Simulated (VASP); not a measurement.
# CdTe (R3m) in VASP: further runs

Aim: see how the results for CdTe move with the level of theory and the settings. Levels: r2SCAN, PBEsol. Tasks: single point.

Everything below comes from runs of VASP 6.6.1. Logs are shortened: lines on timing, memory, paths and dates and some standing lists are left out, and cuts for length are marked.

## 1. The cell of the first run

Symmetry: R3m, No. 160, trigonal system. The conventional cell has a = 4.553 Å, b = 4.553 Å, c = 11.312 Å, α = 90.00°, β = 90.00°, γ = 120.00°. Within 3.7 Å of Cd (site symmetry 3m) lie 4 Te at 2.80 to 2.81 Å. Within 3.7 Å of Te (site symmetry 3m) lie 4 Cd at 2.80 to 2.81 Å.

## 2. Single point, r2SCAN

The input, POSCAR:

```
CdTe
1.0
    3.2194050000     -3.2194050000      0.0000000000
    0.0000000000      3.2194050000     -3.2194050000
    6.5307790000      6.5307790000      6.5307790000
Cd Te
3 3
Direct
    0.0000000000      0.0000000000      0.0009560000
    0.3333330000      0.6666670000      0.3342890000
    0.6666670000      0.3333330000      0.6676220000
    0.0000000000      0.0000000000      0.2490440000
    0.3333330000      0.6666670000      0.5823780000
    0.6666670000      0.3333330000      0.9157110000
```

The input, INCAR.step1:

```
ALGO     = Normal         # electronic algorithm
EDIFF    = 1E-5           # SCF threshold, eV
ENCUT    = 440            # plane-wave cutoff, eV
GGA      = PE             # functional
GGA_COMPAT= False        
ISMEAR   = -1             # smearing method
LASPH    = True           # aspherical terms in the spheres
LCHARG   = False          # write CHGCAR
LREAL    = False          # projectors in reciprocal space
LWAVE    = True           # write WAVECAR
NBANDS   = 36             # bands
NELM     = 120            # most SCF steps
PREC     = Accurate       # precision mode
SIGMA    = 0.05           # smearing width, eV
```

The input, INCAR.step2:

```
ALGO     = Normal         # electronic algorithm
EDIFF    = 1E-6           # SCF threshold, eV
ENCUT    = 440            # plane-wave cutoff, eV
GGA_COMPAT= False        
ISIF     = 2              # what is computed and relaxed
ISMEAR   = -1             # smearing method
ISTART   = 1            
LASPH    = True           # aspherical terms in the spheres
LCHARG   = False          # write CHGCAR
LMIXTAU  = True         
LREAL    = False          # projectors in reciprocal space
LWAVE    = False          # write WAVECAR
METAGGA  = R2SCAN         # meta-GGA
NBANDS   = 36             # bands
NELM     = 120            # most SCF steps
PREC     = Accurate       # precision mode
SIGMA    = 0.05           # smearing width, eV
```

The input, KPOINTS:

```
k-points
0
Gamma
  4 4 2
```

Potentials or basis: VASP PAW PBE potentials, release 64 (Cd, Te).

The run is started by

```
$ cat potpaw_PBE.64/Cd/POTCAR potpaw_PBE.64/Te/POTCAR > POTCAR
$ cp INCAR.step1 INCAR
$ mpirun -np 1 vasp_std > vasp.out
$ cp INCAR.step2 INCAR
$ mpirun -np 1 vasp_std > vasp.out
```

OUTCAR:

```text
EDIFF = 1E-6
   ENCUT = 440
   ISIF = 2
   ISMEAR = -1
   ISTART = 1
   LASPH = True
   LREAL = False
   METAGGA = R2SCAN
   NELM = 120
   PREC = Accurate

 ion  position               nearest neighbor table
   1  0.000  0.000  0.001-   6 2.80   6 2.80   6 2.80   4 2.81
   2  0.333  0.667  0.334-   4 2.80   4 2.80   4 2.80   5 2.81
   3  0.667  0.333  0.668-   5 2.80   5 2.80   5 2.80   6 2.81
   4  0.000  0.000  0.249-   2 2.80   2 2.80   2 2.80   1 2.81
   5  0.333  0.667  0.582-   3 2.80   3 2.80   3 2.80   2 2.81
   6  0.667  0.333  0.916-   1 2.80   1 2.80   1 2.80   3 2.81

  LATTYP: Found a hexagonal cell.
 ALAT       =     4.5529262138
 C/A-ratio  =     2.4844771274

  Lattice vectors:

 A1 = (   3.2194050000,  -3.2194050000,   0.0000000000)
 A2 = (   0.0000000000,   3.2194050000,  -3.2194050000)
 A3 = (   6.5307790000,   6.5307790000,   6.5307790000)

Analysis of symmetry for initial positions (statically):
=====================================================================
 Subroutine PRICEL returns following result:

  LATTYP: Found a trigonal (rhomboedric) cell.
 ALAT       =     4.5963784546
 COS(alpha) =     0.5094091376

  Lattice vectors:

 A1 = (   3.2500580833,   0.0306563027,   3.2500580833)
 A2 = (   3.2500580833,   3.2500613027,   0.0306530833)
 A3 = (   0.0306628335,   3.2500613946,   3.2500678335)

   3 primitive cells build up your supercell.

 Routine SETGRP: Setting up the symmetry group for a
 hexagonal supercell.

 Subroutine GETGRP returns: Found  6 space group operations
 (whereof  6 operations were pure point group operations)
 out of a pool of 24 trial point group operations.

The static configuration has the point symmetry C_3v.

Analysis of symmetry for dynamics (positions and initial velocities):
=====================================================================
 Subroutine PRICEL returns following result:

  LATTYP: Found a trigonal (rhomboedric) cell.
 ALAT       =     4.5963784546
 COS(alpha) =     0.5094091376

  Lattice vectors:

 A1 = (   3.2500580833,   0.0306563027,   3.2500580833)
 A2 = (   3.2500580833,   3.2500613027,   0.0306530833)
 A3 = (   0.0306628335,   3.2500613946,   3.2500678335)

   3 primitive cells build up your supercell.

 Routine SETGRP: Setting up the symmetry group for a
 hexagonal supercell.

 Subroutine GETGRP returns: Found  6 space group operations
 (whereof  6 operations were pure point group operations)
 out of a pool of 24 trial point group operations.

The dynamic configuration has the point symmetry C_3v.

 Subroutine INISYM returns: Found  6 space group operations
 (whereof  6 operations are pure point group operations),
 and found     3 'primitive' translations

----------------------------------------------------------------------------------------

                                     Primitive cell

  volume of cell :      67.6886

  direct lattice vectors                    reciprocal lattice vectors
     3.250058083  0.030656303  3.250058083     0.154579786 -0.156037549  0.154578854
     3.250058083  3.250061303  0.030653083     0.154579164  0.154579164 -0.156037238
     0.030662833  3.250061395  3.250067833    -0.156037238  0.154579164  0.154579164

  length of vectors
     4.596378455  4.596380710  4.596387734     0.268583784  0.268583424  0.268583424

  position of ions in fractional coordinates (direct lattice)
     0.000956000  0.000956000  0.000956000
     0.249044000  0.249044000  0.249044000

  ion indices of the primitive-cell ions
   primitive index   ion index
                 1           1
                 2           4

----------------------------------------------------------------------------------------

 KPOINTS: k-points

Automatic generation of k-mesh.
 Grid dimensions read from file:
 generate k-points for:    4    4    2

 Generating k-lattice:

  Cartesian coordinates                     Fractional coordinates (reciprocal lattice)
     0.051769400 -0.025884700 -0.025884700     0.250000000  0.000000000  0.000000000
     0.025884700  0.025884700 -0.051769400     0.000000000  0.250000000  0.000000000
     0.025520182  0.025520182  0.025520182     0.000000000  0.000000000  0.500000000

  Length of vectors
     0.063404308  0.063404308  0.044202251

  Shift w.r.t. Gamma in fractional coordinates (k-lattice)
     0.000000000  0.000000000  0.000000000

 Subroutine IBZKPT returns following result:
 ===========================================

 Found      8 irreducible k-points:

 Following reciprocal coordinates:
            Coordinates               Weight
  0.000000  0.000000  0.000000      1.000000
  0.250000  0.000000  0.000000      6.000000
  0.500000  0.000000  0.000000      3.000000
  0.250000  0.250000  0.000000      6.000000
  0.000000  0.000000  0.500000      1.000000
  0.250000  0.000000  0.500000      6.000000
  0.500000  0.000000  0.500000      3.000000
  0.250000  0.250000  0.500000      6.000000
   k-points           NKPTS =      8   k-points in BZ     NKDIM =      8   number of bands    NBANDS=     36
   number of dos      NEDOS =    301   number of ions     NIONS =      6
   total plane-waves  NPLWV =  81920
   dimension x,y,z NGX =    32 NGY =   32 NGZ =   80
   dimension x,y,z NGXF=    64 NGYF=   64 NGZF=  160
   ions per type =               3   3
   NGX,Y,Z   is equivalent  to a cutoff of  11.68, 11.68, 11.76 a.u.
   NGXF,Y,Z  is equivalent  to a cutoff of  23.37, 23.37, 23.52 a.u.
 SYSTEM =  unknown system
   PREC   = accura    normal or accurate (medium, high low for compatibility)
   ISTART =      1    job   : 0-new  1-cont  2-samecut
   ICHARG =      0    charge: 1-file 2-atom 10-const
   ISPIN  =      1    spin polarized calculation?
   LNONCOLLINEAR =      F non collinear calculations
   LSORBIT =      F    spin-orbit coupling
   LASPH  =      T    aspherical Exc in radial PAW
   ENCUT  =  440.0 eV  32.34 Ry    5.69 a.u.   7.79  7.79 19.35*2*pi/ulx,y,z
   NELM   =    120;   NELMIN=  2; NELMDL=  0     # of ELM steps
   EDIFF  = 0.1E-05   stopping-criterion for ELM
   LREAL  =      F    real-space projection
   EDIFFG = 0.1E-04   stopping-criterion for IOM
   NSW    =      0    number of steps for IOM
   IBRION =     -1    ionic relax: 0-MD 1-quasi-New 2-CG
   NFREE  =      0    steps in history (QN), initial steepest desc. (CG)
   ISIF   =      2    stress and relaxation
   ISYM   =      2    0-nonsym 1-usesym 2-fastsym
   POTIM  = 0.5000    time-step for ionic-motion
   TEBEG  =    0.0;   TEEND  =   0.0 temperature during run
   PSTRESS=    0.0 pullay stress
   NELECT =      54.0000    total number of electrons
   NUPDOWN=      -1.0000    fix difference up-down
   EMIN   =  10.00;   EMAX   =-10.00  energy-range for DOS
   EFERMI =   0.00;   METHOD = LEGACY
   ISMEAR =    -1;   SIGMA  =   0.05  broadening in eV -4-tet -1-fermi 0-gaus
   EFERMI_NEDOS =   21; number of points for ismear=-14 and -15
   IALGO  =     38    algorithm
   IMIX   =      4    mixing-type and parameters
     AMIX     =   0.40;   BMIX     =  1.00
     AMIX_MAG =   1.60;   BMIX_MAG =  1.00
  volume/ion in A,a.u.               =      33.84       228.39
  Fermi-wavevector in a.u.,A,eV,Ry     =   1.052754  1.989417 15.079216  1.108291
  Thomas-Fermi vector in A             =   2.187849
   LORBIT       =      0    0 simple, 1 ext, 2 COOP (PROOUT), +10 PAW based schemes
   METAGGA = R2SCAN    functional components
   LHFCALC =     F    Hartree Fock is set to
   AEXX    =    0.0000 exact exchange contribution
   IVDW    =     0    specifies the selected vdW correction
   LEPSILON=     F    determine dielectric tensor
   LRPA    =     F    only Hartree local field effects (RPA)
 non-spin polarized calculation
  energy-cutoff  :      440.00
  volume of cell :      203.07
 maximum number of plane-waves:      4274
 NGX is ok and might be reduce to    32
   NGX = 15   NGY = 15   NGZ = 39

 number of electron      54.0000002 magnetization

 Free energy of the ion-electron system (eV)
  ---------------------------------------------------
  ext. energy  EPLUGINS =         0.00000000
  ---------------------------------------------------
  free energy    TOTEN  =      -139.79202918 eV

  energy without entropy =     -139.79202873  energy(sigma->0) =     -139.79202896

 E-fermi :   2.8372     XC(G=0):  -9.1251

 val. band max:        2.1888610354   @ k =   0.0000   0.0000   0.0000
 cond. band min:       3.4452217492   @ k =   0.0000   0.0000   0.0000
 fundamental gap:      1.2563607138
 Fermi energy:         2.8372045334

 k-point     1 :       0.0000    0.0000    0.0000
  band No.  band energies     occupation
      1      -9.3956      2.00000
      2      -9.0887      2.00000
      3      -9.0886      2.00000
      4      -6.4336      2.00000
      5      -6.4289      2.00000
      6      -6.4289      2.00000
[... 28 lines left out ...]
     35       7.8481      0.00000
     36       7.8481      0.00000

 k-point     2 :       0.2500    0.0000    0.0000
  band No.  band energies     occupation
      1      -9.2007      2.00000
      2      -8.9867      2.00000
      3      -8.9719      2.00000
      4      -6.3960      2.00000
      5      -6.3852      2.00000
      6      -6.3440      2.00000
[... 28 lines left out ...]
     35       8.0590      0.00000
     36       8.2903      0.00000

 k-point     3 :       0.5000    0.0000    0.0000
  band No.  band energies     occupation
      1      -8.9485      2.00000
      2      -8.9484      2.00000
      3      -8.8561      2.00000
      4      -6.3447      2.00000
      5      -6.3447      2.00000
      6      -6.3340      2.00000
[... 28 lines left out ...]
     35       8.5033      0.00000
     36       9.1085      0.00000
[... 118 lines left out ...]
 k-point     7 :       0.5000    0.0000    0.5000
  band No.  band energies     occupation
      1      -8.9787      2.00000
      2      -8.8871      2.00000
      3      -8.8871      2.00000
      4      -6.3616      2.00000
      5      -6.3613      2.00000
      6      -6.2965      2.00000
[... 28 lines left out ...]
     35       9.5898      0.00000
     36       9.5899      0.00000

 k-point     8 :       0.2500    0.2500    0.5000
  band No.  band energies     occupation
      1      -8.9493      2.00000
      2      -8.9493      2.00000
      3      -8.8579      2.00000
      4      -6.3362      2.00000
      5      -6.3361      2.00000
      6      -6.3209      2.00000
[... 28 lines left out ...]
     35       8.2175      0.00000
     36       8.2551      0.00000

------------------------ aborting loop because EDIFF is reached ----------------------------------------

  FORCE on cell =-STRESS in cart. coord.  units (eV):
  Direction    XX          YY          ZZ          XY          YZ          ZX
  --------------------------------------------------------------------------------------
  -------------------------------------------------------------------------------------
  Total        2.4033213      2.4033213      2.4033213     -0.3912241     -0.3912241     -0.3912241
  in kB       18.9620351     18.9620351     18.9620351     -3.0867306     -3.0867306     -3.0867306
  external PRESSURE =      18.9620351 kB  Pullay stress =       0.0000000 kB

 VOLUME and BASIS-vectors are now :
 -----------------------------------------------------------------------------
  energy-cutoff  :      440.00
  volume of cell :      203.07
      direct lattice vectors                 reciprocal lattice vectors
     3.219405000 -3.219405000  0.000000000     0.207077602 -0.103538801 -0.103538801
     0.000000000  3.219405000 -3.219405000     0.103538801  0.103538801 -0.207077602
     6.530779000  6.530779000  6.530779000     0.051040363  0.051040363  0.051040363

 POSITION                                       TOTAL-FORCE (eV/Angst)
 -----------------------------------------------------------------------------------
      0.00624      0.00624      0.00624         0.013512      0.013512      0.013512
      3.25630      3.25630      0.03690         0.013512      0.013512      0.013512
      6.50636      3.28695      3.28696         0.013512      0.013512      0.013512
      1.62645      1.62645      1.62645        -0.013512     -0.013512     -0.013512
      4.87652      4.87652      1.65711        -0.013512     -0.013512     -0.013512
      8.12658      4.90717      4.90717        -0.013512     -0.013512     -0.013512
 -----------------------------------------------------------------------------------
    total drift:                                0.000159      0.000159      0.000159

  FREE ENERGIE OF THE ION-ELECTRON SYSTEM (eV)
  ---------------------------------------------------
  free  energy   TOTEN  =      -139.7920291808 eV

  energy  without entropy=     -139.7920287333  energy(sigma->0) =     -139.79202896
```

It took 3.1 min on 1 thread of Intel Xeon 8481C, shared host; peak memory 0.31 GiB.

Results:

| Property | Result |
| --- | --- |
| Free energy | -139.7920 eV |
| Pressure | 1.9 GPa |
| Largest force | 0.023 eV/Å |
| Band gap on the k mesh | 1.26 eV |

Forces on the atoms (eV/Å):
```
Cd   0.014  0.014  0.014
Cd   0.014  0.014  0.014
Cd   0.014  0.014  0.014
Te  -0.014 -0.014 -0.014
Te  -0.014 -0.014 -0.014
Te  -0.014 -0.014 -0.014
```

Caveat: the PAW data sets were made with another functional, which shifts forces and pressure a little; spin-orbit coupling is left out, which moves the levels of the heavy elements.

## 3. Single point, PBEsol

The input, INCAR:

```
ALGO = Normal ; EDIFF = 1E-6
ENCUT = 400 ; GGA = PS
GGA_COMPAT = False ; ISIF = 2
ISMEAR = -1 ; LASPH = True
LCHARG = False ; LREAL = False
LWAVE = False ; NBANDS = 36
NELM = 120 ; PREC = Accurate
SIGMA = 0.05
```

The input, KPOINTS:

```
k-points
0
Gamma
  6 6 3
```

The input, POSCAR:

```
CdTe
1.0
    3.2194050000     -3.2194050000      0.0000000000
    0.0000000000      3.2194050000     -3.2194050000
    6.5307794867      6.5307794867      6.5307794867
Cd Te
3 3
Direct
    0.0000000000      0.0000000000      0.0009557000
    0.3333333000      0.6666667000      0.3342890000
    0.6666667000      0.3333333000      0.6676224000
    0.0000000000      0.0000000000      0.2490443000
    0.3333333000      0.6666667000      0.5823776000
    0.6666667000      0.3333333000      0.9157110000
```

Potentials or basis: VASP PAW PBE potentials, release 64 (Cd, Te).

The run is started by

```
$ cat potpaw_PBE.64/Cd/POTCAR potpaw_PBE.64/Te/POTCAR > POTCAR
$ mpirun -np 1 vasp_std > vasp.out
```

It took 81 s on 1 thread of Intel Xeon 8481C, shared host; peak memory 0.28 GiB.

Results (log left out):

* Free energy: -16.4499 eV
* Pressure: 0.3 GPa
* Band gap on the k mesh: 0.65 eV

Forces on the atoms (eV/Å):
```
Cd   0.002  0.002  0.002
Cd   0.002  0.002  0.002
Cd   0.002  0.002  0.002
Te  -0.002 -0.002 -0.002
Te  -0.002 -0.002 -0.002
Te  -0.002 -0.002 -0.002
```

Stress tensor (GPa, compression positive):
```
 0.25 -0.21 -0.21
-0.21  0.25 -0.21
-0.21 -0.21  0.25
```

Levels at points of the mesh, in eV from the valence-band top:
```tsv
k point	band 24	band 25	band 26	band 27	band 28	band 29	band 30	band 31
(0.00, 0.00, 0.00)	-0.61	-0.08	0.00	0.00	0.65	1.91	1.91	4.43
(0.50, 0.00, 0.00)	-1.75	-1.75	-1.12	-1.12	2.42	2.60	2.67	2.67
```

Caveat: semilocal functionals underestimate gaps, and a narrow one can read as zero; the PAW data sets were made with another functional, which shifts forces and pressure a little; spin-orbit coupling is left out, which moves the levels of the heavy elements.

## 4. Single point, PBEsol

The input, INCAR:

```
PREC     = Accurate       # precision mode
ENCUT    = 400            # plane-wave cutoff, eV
EDIFF    = 1E-6           # SCF threshold, eV
ISMEAR   = -1             # smearing method
SIGMA    = 0.05           # smearing width, eV
LREAL    = False          # projectors in reciprocal space
LASPH    = True           # aspherical terms in the spheres
NELM     = 120            # most SCF steps
ALGO     = Normal         # electronic algorithm
ISIF     = 2              # what is computed and relaxed
LWAVE    = False          # write WAVECAR
LCHARG   = True           # write CHGCAR
GGA      = PS             # functional
LELF     = True           # ELF
LVHAR    = True         
NBANDS   = 36             # bands
GGA_COMPAT= False
```

The input, KPOINTS:

```
regular mesh
0
Gamma
  6 6 3
```

The input, POSCAR:

```
CdTe
1.0
    3.2194050000     -3.2194050000      0.0000000000
    0.0000000000      3.2194050000     -3.2194050000
    6.5271270000      6.5271270000      6.5271270000
Cd Te
3 3
Direct
    0.0000000000      0.0000000000      0.0000000000
    0.3333330000      0.6666670000      0.3333330000
    0.6666670000      0.3333330000      0.6666670000
    0.0000000000      0.0000000000      0.2500000000
    0.3333330000      0.6666670000      0.5833330000
    0.6666670000      0.3333330000      0.9166670000
```

The run is started by

```
$ cat potpaw_PBE.64/Cd/POTCAR potpaw_PBE.64/Te/POTCAR > POTCAR
$ mpirun -np 1 vasp_std > vasp.out
```

It took 85 s on 1 thread of Intel Xeon 8481C, shared host; peak memory 0.28 GiB.

It converged, with:

```yaml
Free_energy: -16.4466 eV
Pressure: 0.3 GPa
Largest_force: 0.095 eV/Å
Band_gap_on_the_k_mesh: 0.66 eV
```

Forces on the atoms (eV/Å):
```
Cd   0.055  0.055  0.055
Cd   0.055  0.055  0.055
Cd   0.055  0.055  0.055
Te  -0.055 -0.055 -0.055
Te  -0.055 -0.055 -0.055
Te  -0.055 -0.055 -0.055
```

Stress tensor (GPa, compression positive):
```
 0.30 -0.37 -0.37
-0.37  0.30 -0.37
-0.37 -0.37  0.30
```

Levels at points of the mesh, in eV from the valence-band top:
```tsv
k point	band 23	band 24	band 25	band 26	band 27	band 28	band 29	band 30	band 31	band 32
(0.00, 0.00, 0.00)	-0.60	-0.60	-0.05	0.00	0.00	0.66	1.89	1.89	4.43	4.57
(0.50, 0.00, 0.00)	-1.89	-1.71	-1.71	-1.13	-1.13	2.45	2.59	2.69	2.69	4.55
```

Caveat: semilocal functionals underestimate gaps, and a narrow one can read as zero; the PAW data sets were made with another functional, which shifts forces and pressure a little; spin-orbit coupling is left out, which moves the levels of the heavy elements.

## 5. Overview

```tsv
level	cell	k mesh	cutoff (eV)	gap on the mesh (eV)	pressure (GPa)	largest force (eV/Å)
r2SCAN	a = 4.553, b = 4.553, c = 11.312 Å, angles 90.0, 90.0, 120.0°, 6 atoms, atomic positions A	4 × 4 × 2	440	1.26	1.9	0.02
PBEsol	a = 4.553, b = 4.553, c = 11.312 Å, angles 90.0, 90.0, 120.0°, 6 atoms, atomic positions A	6 × 6 × 3	400	0.65	0.3	-
PBEsol	a = 4.553, b = 4.553, c = 11.305 Å, angles 90.0, 90.0, 120.0°, 6 atoms, atomic positions B	6 × 6 × 3	400	0.66	0.3	0.09
```

Alike in all rows: task single point; potentials or basis VASP PAW PBE potentials, release 64 (Cd, Te); no spin polarisation; smearing fermi-dirac 0.05 eV.

Caveats: the PAW data sets were made with another functional, which shifts forces and pressure a little; spin-orbit coupling is left out, which moves the levels of the heavy elements; semilocal functionals underestimate gaps, and a narrow one can read as zero (at least some runs).

Total energies depend on the potentials used, so only differences within one code and one set of settings carry meaning.
